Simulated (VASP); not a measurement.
# Cr (P6_3/mmc) in VASP: further runs

Runs on Cr. Level: PBEsol. Tasks: single point.

Everything below comes from runs of VASP 6.6.1. Logs are shortened: lines on timing, memory, paths and dates and some standing lists are left out, and cuts for length are marked.

**1. The cell of the first run**

Symmetry: P6_3/mmc, No. 194, hexagonal system. The conventional cell has a = 2.456 Å, b = 2.456 Å, c = 4.398 Å, α = 90.00°, β = 90.00°, γ = 120.00°. Within 3.2 Å of Cr (site symmetry -6m2) lie 12 Cr at 2.46 to 2.62 Å.

This isn't the form of Cr at room conditions, which is bcc.

**2. Single point, PBEsol**

File INCAR:

```
ALGO = Normal
EDIFF = 1E-7
ENCUT = 520
GGA = PS
ISIF = 2
ISMEAR = 0
LASPH = T
LCHARG = F
LREAL = F
LWAVE = F
NBANDS = 19
NELM = 100
PREC = Accurate
SIGMA = 0.1
```

File KPOINTS:

```
k-points
0
Gamma
  18 18 10
```

File POSCAR:

```
Cr
1.0
    2.4555597072      0.0000000000      0.0000000000
   -1.2277798536      2.1265770870      0.0000000000
    0.0000000000      0.0000000000      4.3979646618
Cr
2
Direct
    0.3333333333      0.6666666667      0.2500000000
    0.6666666667      0.3333333333      0.7500000000
```

Potentials or basis: VASP PAW PBE potentials, release 64 (Cr_pv).

Command:

```bash
> cat potpaw_PBE.64/Cr_pv/POTCAR > POTCAR
> mpirun -np 1 vasp_std > vasp.out
```

OUTCAR:

```text
EDIFF = 1E-7
   ENCUT = 520
   GGA = PS
   ISIF = 2
   ISMEAR = 0
   LASPH = T
   LREAL = F
   NELM = 100
   PREC = Accurate

 ion  position               nearest neighbor table
   1  0.333  0.667  0.250-   2 2.62   2 2.62   2 2.62   2 2.62   2 2.62   2 2.62
   2  0.667  0.333  0.750-   1 2.62   1 2.62   1 2.62   1 2.62   1 2.62   1 2.62

  LATTYP: Found a hexagonal cell.
 ALAT       =     2.4555597072
 C/A-ratio  =     1.7910233047

  Lattice vectors:

 A1 = (   2.4555597072,   0.0000000000,   0.0000000000)
 A2 = (  -1.2277798536,   2.1265770870,   0.0000000000)
 A3 = (   0.0000000000,   0.0000000000,   4.3979646618)

Analysis of symmetry for initial positions (statically):
=====================================================================
 Subroutine PRICEL returns:
 Original cell was already a primitive cell.

 Routine SETGRP: Setting up the symmetry group for a
 hexagonal supercell.

 Subroutine GETGRP returns: Found 24 space group operations
 (whereof 12 operations were pure point group operations)
 out of a pool of 24 trial point group operations.

The static configuration has the point symmetry D_3d.
 The point group associated with its full space group is D_6h.

Analysis of symmetry for dynamics (positions and initial velocities):
=====================================================================
 Subroutine PRICEL returns:
 Original cell was already a primitive cell.

 Routine SETGRP: Setting up the symmetry group for a
 hexagonal supercell.

 Subroutine GETGRP returns: Found 24 space group operations
 (whereof 12 operations were pure point group operations)
 out of a pool of 24 trial point group operations.

The dynamic configuration has the point symmetry D_3d.
 The point group associated with its full space group is D_6h.

 Subroutine INISYM returns: Found 24 space group operations
 (whereof 12 operations are pure point group operations),
 and found     1 'primitive' translations

----------------------------------------------------------------------------------------

                                     Primitive cell

  volume of cell :      22.9659

[... 79 lines left out ...]
   PREC   = accura    normal or accurate (medium, high low for compatibility)
   ISTART =      0    job   : 0-new  1-cont  2-samecut
   ICHARG =      2    charge: 1-file 2-atom 10-const
   ISPIN  =      1    spin polarized calculation?
   LNONCOLLINEAR =      F non collinear calculations
   LSORBIT =      F    spin-orbit coupling
   LASPH  =      T    aspherical Exc in radial PAW
   ENCUT  =  520.0 eV  38.22 Ry    6.18 a.u.   4.57  4.57  8.18*2*pi/ulx,y,z
   NELM   =    100;   NELMIN=  2; NELMDL= -5     # of ELM steps
   EDIFF  = 0.1E-06   stopping-criterion for ELM
   LREAL  =      F    real-space projection
   EDIFFG = 0.1E-05   stopping-criterion for IOM
   NSW    =      0    number of steps for IOM
   IBRION =     -1    ionic relax: 0-MD 1-quasi-New 2-CG
   NFREE  =      0    steps in history (QN), initial steepest desc. (CG)
   ISIF   =      2    stress and relaxation
   ISYM   =      2    0-nonsym 1-usesym 2-fastsym
   POTIM  = 0.5000    time-step for ionic-motion
   TEBEG  =    0.0;   TEEND  =   0.0 temperature during run
   PSTRESS=    0.0 pullay stress
   NELECT =      24.0000    total number of electrons
   NUPDOWN=      -1.0000    fix difference up-down
   EMIN   =  10.00;   EMAX   =-10.00  energy-range for DOS
   EFERMI =   0.00;   METHOD = LEGACY
   ISMEAR =     0;   SIGMA  =   0.10  broadening in eV -4-tet -1-fermi 0-gaus
   EFERMI_NEDOS =   21; number of points for ismear=-14 and -15
   IALGO  =     38    algorithm
   IMIX   =      4    mixing-type and parameters
     AMIX     =   0.40;   BMIX     =  1.00
     AMIX_MAG =   1.60;   BMIX_MAG =  1.00
  volume/ion in A,a.u.               =      11.48        77.49
  Fermi-wavevector in a.u.,A,eV,Ry     =   1.661310  3.139421 37.551431  2.759952
  Thomas-Fermi vector in A             =   2.748396
   LORBIT       =      0    0 simple, 1 ext, 2 COOP (PROOUT), +10 PAW based schemes
   GGA     = PS    functional components
   LHFCALC =     F    Hartree Fock is set to
   AEXX    =    0.0000 exact exchange contribution
   IVDW    =     0    specifies the selected vdW correction
   LEPSILON=     F    determine dielectric tensor
   LRPA    =     F    only Hartree local field effects (RPA)
 non-spin polarized calculation
 Gauss-broadening in eV      SIGMA  =   0.10
  energy-cutoff  :      520.00
  volume of cell :       22.97
 maximum number of plane-waves:       636
   NGX =  9   NGY =  9   NGZ = 17

 number of electron      23.9999995 magnetization

 Free energy of the ion-electron system (eV)
  ---------------------------------------------------
  ext. energy  EPLUGINS =         0.00000000
  ---------------------------------------------------
  free energy    TOTEN  =       -19.65552626 eV

  energy without entropy =      -19.64195470  energy(sigma->0) =      -19.64874048

 E-fermi :  10.7371     XC(G=0): -13.8460

 val. band max:       10.7366549556   @ k =   0.2778   0.1667   0.2000
 cond. band min:      10.7374901729   @ k =   0.2222   0.2222   0.3000
 fundamental gap:      0.0008352172
 Fermi energy:        10.7371492547

 k-point     1 :       0.0000    0.0000    0.0000
  band No.  band energies     occupation
      1     -32.4167      2.00000
      2     -31.6576      2.00000
      3     -31.4848      2.00000
      4     -31.4848      2.00000
      5     -31.4133      2.00000
      6     -31.4133      2.00000
[... 505 lines left out ...]
      6     -31.6657      2.00000
[... 11 lines left out ...]
     18      18.2061      0.00000
     19      18.2773      0.00000

 [... further k-points ...]

------------------------ aborting loop because EDIFF is reached ----------------------------------------

  FORCE on cell =-STRESS in cart. coord.  units (eV):
  Direction    XX          YY          ZZ          XY          YZ          ZX
  --------------------------------------------------------------------------------------
  -------------------------------------------------------------------------------------
  Total       -0.0760810     -0.0760810     -0.0510645      0.0000000      0.0000000      0.0000000
  in kB       -5.3076630     -5.3076630     -3.5624297      0.0000000      0.0000000      0.0000000
  external PRESSURE =      -4.7259186 kB  Pullay stress =       0.0000000 kB

 VOLUME and BASIS-vectors are now :
 -----------------------------------------------------------------------------
  energy-cutoff  :      520.00
  volume of cell :       22.97
      direct lattice vectors                 reciprocal lattice vectors
     2.455559707  0.000000000  0.000000000     0.407239130  0.235119622  0.000000000
    -1.227779854  2.126577087  0.000000000     0.000000000  0.470239243  0.000000000
     0.000000000  0.000000000  4.397964662     0.000000000  0.000000000  0.227377907

 POSITION                                       TOTAL-FORCE (eV/Angst)
 -----------------------------------------------------------------------------------
     -0.00000      1.41772      1.09949         0.000000      0.000000      0.000000
      1.22778      0.70886      3.29847        -0.000000     -0.000000      0.000000
 -----------------------------------------------------------------------------------
    total drift:                               -0.000000      0.000000     -0.000000

  FREE ENERGIE OF THE ION-ELECTRON SYSTEM (eV)
  ---------------------------------------------------
  free  energy   TOTEN  =       -19.6555262619 eV

  energy  without entropy=      -19.6419547034  energy(sigma->0) =      -19.64874048
```

OSZICAR:

```text
N       E                     dE             d eps       ncg     rms          rms(c)
DAV:   1     0.237444512087E+03    0.23744E+03   -0.14473E+04  8468   0.159E+03
DAV:   2    -0.152022639477E+02   -0.25265E+03   -0.24728E+03  8540   0.439E+02
DAV:   3    -0.229846814618E+02   -0.77824E+01   -0.76810E+01  8846   0.926E+01
DAV:   4    -0.230887025757E+02   -0.10402E+00   -0.10392E+00 11245   0.971E+00
DAV:   5    -0.230904703549E+02   -0.17678E-02   -0.17595E-02  9248   0.126E+00    0.192E+01
DAV:   6    -0.196982772112E+02    0.33922E+01   -0.16262E+01  8823   0.460E+01    0.245E+00
DAV:   7    -0.196799942148E+02    0.18283E-01   -0.42163E-01  9096   0.549E+00    0.132E+00
DAV:   8    -0.196562222688E+02    0.23772E-01   -0.27481E-02 11495   0.190E+00    0.283E-01
DAV:   9    -0.196558066417E+02    0.41563E-03   -0.79746E-03  9024   0.903E-01    0.154E-01
DAV:  10    -0.196555212391E+02    0.28540E-03   -0.14396E-03  9057   0.400E-01    0.345E-02
DAV:  11    -0.196555296862E+02   -0.84471E-05   -0.34437E-05 12943   0.421E-02    0.126E-02
DAV:  12    -0.196555266403E+02    0.30459E-05   -0.33948E-06  9322   0.212E-02    0.259E-03
DAV:  13    -0.196555261889E+02    0.45142E-06   -0.20142E-07  7134   0.483E-03    0.933E-04
DAV:  14    -0.196555262619E+02   -0.72998E-07   -0.90383E-09  5400   0.110E-03
   1 F= -.19655526E+02 E0= -.19648740E+02  d E =-.135716E-01
```

stdout:

```text
POSCAR found type information on POSCAR Cr
 POSCAR found :  1 types and       2 ions
 scaLAPACK will be used
 -----------------------------------------------------------------------------
|                                                                             |
|                                                                             |
|     You enforced a specific xc type in the INCAR file but a different       |
|     I HOPE YOU KNOW WHAT YOU ARE DOING!                                     |
|                                                                             |
 -----------------------------------------------------------------------------

 LDA part: xc-table for (Slater+PW92), standard interpolation
 POSCAR, INCAR and KPOINTS ok, starting setup
 FFT: planning ... GRIDC
 FFT: planning ... GRID_SOFT
 FFT: planning ... GRID
 WAVECAR not read
 entering main loop
```

Run time: 2.2 min. Hardware: 1 thread of Intel Xeon 8259CL, shared host; peak memory 0.19 GiB.

What came out:

| Item | Value |
| --- | --- |
| Free energy | -19.6555 eV |
| Pressure | -0.5 GPa |
| Band gap on the k mesh | zero (bands 12 and 13 overlap by 1.33 eV) |

Caveat: the PAW data sets were made with another functional, which shifts forces and pressure a little; the run has no spin polarisation.

(Continued in part 2 of 2.)

The gap in the log of VASP goes by the Fermi energy; the results here count the filled bands.